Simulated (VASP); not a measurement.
# Hf4Si3O16 (a cell with a defect) in VASP: further runs

Aim: see how the results for Hf4Si3O16 (a cell with a defect) move with the level of theory and the settings. Levels: LDA, PBE. Tasks: single point.

Everything below comes from runs of VASP 6.6.1. Logs are shortened: lines on timing, memory, paths and dates and some standing lists are left out, and cuts for length are marked.

## Step 1: The cell of the first run

The cell holds a defect, 23 atoms: a = 6.645 Å, b = 6.645 Å, c = 6.014 Å, α = 90.00°, β = 90.00°, γ = 90.00°.

## Step 2: Single point, LDA

The input, INCAR:

```
ALGO     = Normal         # electronic algorithm
EDIFF    = 1E-6           # SCF threshold, eV
ENCUT    = 520            # plane-wave cutoff, eV
GGA      = CA             # functional
GGA_COMPAT= F            
ISIF     = 2              # what is computed and relaxed
ISMEAR   = -1             # smearing method
LASPH    = T              # aspherical terms in the spheres
LCHARG   = T              # write CHGCAR
LELF     = T              # ELF
LREAL    = F              # projectors in reciprocal space
LVHAR    = T            
LWAVE    = F              # write WAVECAR
NBANDS   = 91             # bands
NELM     = 120            # most SCF steps
PREC     = Accurate       # precision mode
SIGMA    = 0.01           # smearing width, eV
```

The input, KPOINTS:

```
Automatic mesh
0
Gamma
  1 1 1
  0.25 0.25 0.25
```

The input, POSCAR:

```
Hf4Si3O16
1.0
    6.6453439200      0.0000000000      0.0000000000
    0.0000000000      6.6453439200      0.0000000000
    0.0000000000      0.0000000000      6.0143162900
Hf Si O
4 3 16
Direct
    0.0084741900      0.0031385900      0.0108970100
    0.5569182200      0.4697082100      0.5247780000
   -0.0540540100      0.5099901100      0.2292642800
    0.4982227200     -0.0314554700      0.7589405100
    0.3542955100      0.4492193100      0.9577529800
    0.5128536200     -0.0266779900      0.2613868100
   -0.0036548000      0.0064367000      0.5114273400
   -0.0084230900      0.8170468600      0.3394427200
    0.4926067200      0.2854913500      0.8199333700
    0.2493174000      0.4798242500      0.3834944600
    0.6867801100     -0.0289419000      0.0691768000
    0.3234155900     -0.0253099200      0.0850886500
    0.8442170400      0.5005753900      0.5612385700
   -0.0231237100      0.1828953600      0.3181746600
    0.4282172500      0.6440810600      0.8073328400
    0.3051553400      0.5970611400      0.1988560000
    0.8212165500      0.0169290200      0.7036193100
    0.0005512600      0.7011423500      0.9560335400
    0.5116914000      0.1578945500      0.4418086700
    0.1323997800      0.3356383000      0.9793298900
    0.5325068800      0.7957811400      0.4522603200
    0.1873061200      0.0082951900      0.6842719000
    0.6498923200      0.4589475800      0.1808878800
```

Potentials or basis: VASP PAW LDA potentials, release 64 (Hf_pv, Si, O).

Started as:

```console
$ cat potpaw_LDA.64/Hf_pv/POTCAR potpaw_LDA.64/Si/POTCAR potpaw_LDA.64/O/POTCAR > POTCAR
$ mpirun -np 1 vasp_std > vasp.out
```

OUTCAR:

```text
EDIFF = 1E-6
   ENCUT = 520
   GGA = CA
   ISIF = 2
   ISMEAR = -1
   LASPH = T
   LREAL = F
   NELM = 120
   PREC = Accurate

 ion  position               nearest neighbor table
   1  0.008  0.003  0.011-  18 2.03  12 2.15  11 2.18  14 2.21  17 2.23  22 2.30   8 2.33  20 2.37
                             7 3.01   7 3.01   3 3.55   4 3.60   3 3.64   4 3.72
   2  0.557  0.470  0.525-  13 1.93  19 2.15  23 2.16   9 2.20  10 2.21  21 2.22  15 2.23  16 2.71
                             5 2.93   3 3.15   4 3.62   4 3.64
   3  0.946  0.510  0.229-  23 2.02  18 2.11  13 2.11   8 2.17  10 2.23  14 2.25  20 2.27  16 2.46
                             2 3.15   5 3.19   1 3.55   1 3.64
   4  0.498  0.969  0.759-  22 2.13   9 2.14  21 2.18  17 2.20  15 2.22  11 2.25  12 2.28  19 2.29
                             6 2.99   6 3.02   1 3.60   2 3.62   2 3.64   1 3.72
   5  0.354  0.449  0.958-   9 1.65  15 1.65  20 1.66  16 1.78  23 2.38   2 2.93   3 3.19
   6  0.513  0.973  0.261-  11 1.63  19 1.64  12 1.65  21 1.65   4 2.99   4 3.02
   7  0.996  0.006  0.511-   8 1.63  22 1.64  17 1.64  14 1.66   1 3.01   1 3.01
   8  0.992  0.817  0.339-   7 1.63   3 2.17   1 2.33
   9  0.493  0.285  0.820-   5 1.65   4 2.14   2 2.20
  10  0.249  0.480  0.383-  16 1.41   2 2.21   3 2.23
  11  0.687  0.971  0.069-   6 1.63   1 2.18   4 2.25
  12  0.323  0.975  0.085-   6 1.65   1 2.15   4 2.28
  13  0.844  0.501  0.561-   2 1.93   3 2.11
  14  0.977  0.183  0.318-   7 1.66   1 2.21   3 2.25
  15  0.428  0.644  0.807-   5 1.65   4 2.22   2 2.23
  16  0.305  0.597  0.199-  10 1.41   5 1.78   3 2.46   2 2.71
  17  0.821  0.017  0.704-   7 1.64   4 2.20   1 2.23
  18  0.001  0.701  0.956-   1 2.03   3 2.11
  19  0.512  0.158  0.442-   6 1.64   2 2.15   4 2.29
  20  0.132  0.336  0.979-   5 1.66   3 2.27   1 2.37
  21  0.533  0.796  0.452-   6 1.65   4 2.18   2 2.22
  22  0.187  0.008  0.684-   7 1.64   4 2.13   1 2.30
  23  0.650  0.459  0.181-   3 2.02   2 2.16   5 2.38

  LATTYP: Found a simple tetragonal cell.
 ALAT       =     6.6453439200
 C/A-ratio  =     0.9050421411

  Lattice vectors:

 A1 = (   6.6453439200,   0.0000000000,   0.0000000000)
 A2 = (   0.0000000000,   6.6453439200,   0.0000000000)
 A3 = (   0.0000000000,   0.0000000000,   6.0143162900)

Analysis of symmetry for initial positions (statically):
=====================================================================
 Subroutine PRICEL returns:
 Original cell was already a primitive cell.

 Routine SETGRP: Setting up the symmetry group for a
 simple tetragonal supercell.

 Subroutine GETGRP returns: Found  1 space group operations
 (whereof  1 operations were pure point group operations)
 out of a pool of 16 trial point group operations.

The static configuration has the point symmetry C_1 .

Analysis of symmetry for dynamics (positions and initial velocities):
=====================================================================
 Subroutine PRICEL returns:
 Original cell was already a primitive cell.

 Routine SETGRP: Setting up the symmetry group for a
 simple tetragonal supercell.

 Subroutine GETGRP returns: Found  1 space group operations
 (whereof  1 operations were pure point group operations)
 out of a pool of 16 trial point group operations.

The dynamic configuration has the point symmetry C_1 .

 Subroutine INISYM returns: Found  1 space group operations
 (whereof  1 operations are pure point group operations),
 and found     1 'primitive' translations

----------------------------------------------------------------------------------------

                                     Primitive cell

  volume of cell :     265.5958

  direct lattice vectors                    reciprocal lattice vectors
     6.645343920  0.000000000  0.000000000     0.150481301  0.000000000  0.000000000
     0.000000000  6.645343920  0.000000000     0.000000000  0.150481301  0.000000000
     0.000000000  0.000000000  6.014316290     0.000000000  0.000000000  0.166269939

  length of vectors
     6.645343920  6.645343920  6.014316290     0.150481301  0.150481301  0.166269939

  position of ions in fractional coordinates (direct lattice)
     0.008474190  0.003138590  0.010897010
     0.556918220  0.469708210  0.524778000
     0.945945990  0.509990110  0.229264280
     0.498222720  0.968544530  0.758940510
     0.354295510  0.449219310  0.957752980
     0.512853620  0.973322010  0.261386810
[... 15 lines left out ...]
     0.187306120  0.008295190  0.684271900
     0.649892320  0.458947580  0.180887880

  ion indices of the primitive-cell ions
   primitive index   ion index
                 1           1
                 2           2
                 3           3
                 4           4
                 5           5
                 6           6
[... 15 lines left out ...]
                22          22
                23          23

----------------------------------------------------------------------------------------

 KPOINTS: Automatic mesh

Automatic generation of k-mesh.
 Grid dimensions read from file:
 generate k-points for:    1    1    1

 Generating k-lattice:

  Cartesian coordinates                     Fractional coordinates (reciprocal lattice)
     0.150481301  0.000000000  0.000000000     1.000000000  0.000000000  0.000000000
     0.000000000  0.150481301  0.000000000     0.000000000  1.000000000  0.000000000
     0.000000000  0.000000000  0.166269939     0.000000000  0.000000000  1.000000000

  Length of vectors
     0.150481301  0.150481301  0.166269939

  Shift w.r.t. Gamma in fractional coordinates (k-lattice)
     0.250000000  0.250000000  0.250000000

 Subroutine IBZKPT returns following result:
 ===========================================

 Found      4 irreducible k-points:

 Following reciprocal coordinates:
            Coordinates               Weight
  0.250000  0.250000  0.250000      2.000000
 -0.250000  0.250000  0.250000      2.000000
 -0.250000 -0.250000  0.250000      2.000000
  0.250000 -0.250000  0.250000      2.000000
   k-points           NKPTS =      4   k-points in BZ     NKDIM =      4   number of bands    NBANDS=     91
   number of dos      NEDOS =    301   number of ions     NIONS =     23
   total plane-waves  NPLWV = 120000
   dimension x,y,z NGX =    50 NGY =   50 NGZ =   48
   dimension x,y,z NGXF=   100 NGYF=  100 NGZF=   96
   ions per type =               4   3  16
   NGX,Y,Z   is equivalent  to a cutoff of  12.51, 12.51, 13.27 a.u.
   NGXF,Y,Z  is equivalent  to a cutoff of  25.02, 25.02, 26.54 a.u.
 SYSTEM =  unknown system
   PREC   = accura    normal or accurate (medium, high low for compatibility)
   ISTART =      0    job   : 0-new  1-cont  2-samecut
   ICHARG =      2    charge: 1-file 2-atom 10-const
   ISPIN  =      1    spin polarized calculation?
   LNONCOLLINEAR =      F non collinear calculations
   LSORBIT =      F    spin-orbit coupling
   LASPH  =      T    aspherical Exc in radial PAW
   ENCUT  =  520.0 eV  38.22 Ry    6.18 a.u.  12.36 12.36 11.18*2*pi/ulx,y,z
   NELM   =    120;   NELMIN=  2; NELMDL= -5     # of ELM steps
   EDIFF  = 0.1E-05   stopping-criterion for ELM
   LREAL  =      F    real-space projection
   EDIFFG = 0.1E-04   stopping-criterion for IOM
   NSW    =      0    number of steps for IOM
   IBRION =     -1    ionic relax: 0-MD 1-quasi-New 2-CG
   NFREE  =      0    steps in history (QN), initial steepest desc. (CG)
   ISIF   =      2    stress and relaxation
   ISYM   =      2    0-nonsym 1-usesym 2-fastsym
   POTIM  = 0.5000    time-step for ionic-motion
   TEBEG  =    0.0;   TEEND  =   0.0 temperature during run
   PSTRESS=    0.0 pullay stress
   NELECT =     148.0000    total number of electrons
   NUPDOWN=      -1.0000    fix difference up-down
   EMIN   =  10.00;   EMAX   =-10.00  energy-range for DOS
   EFERMI =   0.00;   METHOD = LEGACY
   ISMEAR =    -1;   SIGMA  =   0.01  broadening in eV -4-tet -1-fermi 0-gaus
   EFERMI_NEDOS =   21; number of points for ismear=-14 and -15
   IALGO  =     38    algorithm
   IMIX   =      4    mixing-type and parameters
     AMIX     =   0.40;   BMIX     =  1.00
     AMIX_MAG =   1.60;   BMIX_MAG =  1.00
  volume/ion in A,a.u.               =      11.55        77.93
  Fermi-wavevector in a.u.,A,eV,Ry     =   1.347168  2.545778 24.692682  1.814861
  Thomas-Fermi vector in A             =   2.474940
   LORBIT       =      0    0 simple, 1 ext, 2 COOP (PROOUT), +10 PAW based schemes
   GGA     = CA    functional components
   LHFCALC =     F    Hartree Fock is set to
   AEXX    =    0.0000 exact exchange contribution
   IVDW    =     0    specifies the selected vdW correction
   LEPSILON=     F    determine dielectric tensor
   LRPA    =     F    only Hartree local field effects (RPA)
 non-spin polarized calculation
  energy-cutoff  :      520.00
  volume of cell :      265.60
 maximum number of plane-waves:      7147
 NGX is ok and might be reduce to    50
   NGX = 25   NGY = 25   NGZ = 23

 number of electron     148.0000001 magnetization

 Free energy of the ion-electron system (eV)
  ---------------------------------------------------
  ext. energy  EPLUGINS =         0.00000000
  ---------------------------------------------------
  free energy    TOTEN  =      -215.02299467 eV

  energy without entropy =     -215.01521804  energy(sigma->0) =     -215.01910636

 E-fermi :   2.1418     XC(G=0): -11.1729

 val. band max:        2.1353510950   @ k =   0.2500  -0.2500   0.2500
 cond. band min:       2.1475905440   @ k =  -0.2500  -0.2500   0.2500
 fundamental gap:      0.0122394490
 Fermi energy:         2.1417795565

 k-point     1 :       0.2500    0.2500    0.2500
  band No.  band energies     occupation
      1     -27.2973      2.00000
      2     -27.2645      2.00000
      3     -27.2480      2.00000
      4     -27.1187      2.00000
      5     -27.0708      2.00000
      6     -27.0396      2.00000
[... 78 lines left out ...]
     85       8.5149      0.00000
     86       8.7134      0.00000

 k-point     2 :      -0.2500    0.2500    0.2500
  band No.  band energies     occupation
      1     -27.2953      2.00000
      2     -27.2699      2.00000
      3     -27.2439      2.00000
      4     -27.1217      2.00000
      5     -27.0665      2.00000
      6     -27.0380      2.00000
[... 78 lines left out ...]
     85       8.5752      0.00000
     86       8.7099      0.00000

 k-point     3 :      -0.2500   -0.2500    0.2500
  band No.  band energies     occupation
      1     -27.2971      2.00000
      2     -27.2647      2.00000
      3     -27.2478      2.00000
      4     -27.1185      2.00000
      5     -27.0714      2.00000
      6     -27.0375      2.00000
[... 78 lines left out ...]
     85       8.6110      0.00000
     86       8.7411      0.00000

 k-point     4 :       0.2500   -0.2500    0.2500
  band No.  band energies     occupation
      1     -27.2954      2.00000
      2     -27.2700      2.00000
      3     -27.2441      2.00000
      4     -27.1213      2.00000
      5     -27.0662      2.00000
      6     -27.0389      2.00000
[... 78 lines left out ...]
     85       8.6185      0.00000
     86       8.8074      0.00000
 [bands above 86 left out]

------------------------ aborting loop because EDIFF is reached ----------------------------------------

  FORCE on cell =-STRESS in cart. coord.  units (eV):
  Direction    XX          YY          ZZ          XY          YZ          ZX
  --------------------------------------------------------------------------------------
  -------------------------------------------------------------------------------------
  Total      -18.3919262    -19.7233016    -18.3034328     -4.4132554      1.6142799     -0.9386235
  in kB     -110.9472673   -118.9786426   -110.4134405    -26.6224769      9.7379654     -5.6621429
  external PRESSURE =    -113.4464501 kB  Pullay stress =       0.0000000 kB

 VOLUME and BASIS-vectors are now :
 -----------------------------------------------------------------------------
  energy-cutoff  :      520.00
  volume of cell :      265.60
      direct lattice vectors                 reciprocal lattice vectors
     6.645343920  0.000000000  0.000000000     0.150481301  0.000000000  0.000000000
     0.000000000  6.645343920  0.000000000     0.000000000  0.150481301  0.000000000
     0.000000000  0.000000000  6.014316290     0.000000000  0.000000000  0.166269939

 POSITION                                       TOTAL-FORCE (eV/Angst)
 -----------------------------------------------------------------------------------
      0.05631      0.02086      0.06554         0.036746     -0.275643      0.025468
      3.70091      3.12137      3.15618         0.215608      0.136192     -0.052309
      6.28614      3.38906      1.37887         0.122535     -0.034033      0.325053
      3.31086      6.43631      4.56451         0.077613      0.298712     -0.182996
      2.35442      2.98522      5.76023         0.051327      0.028337      0.033426
      3.40809      6.46806      1.57206         0.023318     -0.094412      0.224130
[... 15 lines left out ...]
      1.24471      0.05512      4.11543         0.104740     -0.131219      0.279321
      4.31876      3.04986      1.08792         0.159897      0.231433      0.653782
 -----------------------------------------------------------------------------------
    total drift:                                0.001870     -0.001910      0.000045

  FREE ENERGIE OF THE ION-ELECTRON SYSTEM (eV)
  ---------------------------------------------------
  free  energy   TOTEN  =      -215.0229946705 eV

  energy  without entropy=     -215.0152180446  energy(sigma->0) =     -215.01910636
```

Wall time 3 min (1 thread of Intel Xeon (Emerald Rapids), shared host); peak memory 0.3 GiB.

What came out:

| Property | Result |
| --- | --- |
| Free energy | -215.0230 eV |
| Pressure | -11.3 GPa |
| Largest force | 0.890 eV/Å |
| Band gap on the k mesh | 0.01 eV |

Forces on the atoms (eV/Å):
```
Hf   0.037 -0.276  0.025
Hf   0.216  0.136 -0.052
Hf   0.123 -0.034  0.325
Hf   0.078  0.299 -0.183
Si   0.051  0.028  0.033
Si   0.023 -0.094  0.224
Si  -0.195  0.115 -0.117
O   -0.039 -0.052 -0.367
O   -0.194 -0.132 -0.280
O    0.091  0.142 -0.275
O    0.066  0.005 -0.207
O   -0.089  0.046 -0.214
O   -0.426 -0.104 -0.774
O    0.121 -0.113 -0.234
O    0.129  0.004 -0.157
O   -0.103 -0.301 -0.106
O   -0.048 -0.100  0.261
O   -0.100  0.192  0.498
O    0.037 -0.036  0.129
O    0.039  0.086  0.275
O   -0.081  0.088  0.263
O    0.105 -0.131  0.279
O    0.160  0.231  0.654
```

Stress tensor (GPa, compression positive):
```
-11.09  -2.66  -0.57
 -2.66 -11.90   0.97
 -0.57   0.97 -11.04
```

Caveat: spin-orbit coupling is left out, which moves the levels of the heavy elements.

(Part 1 of 2 ends here.)
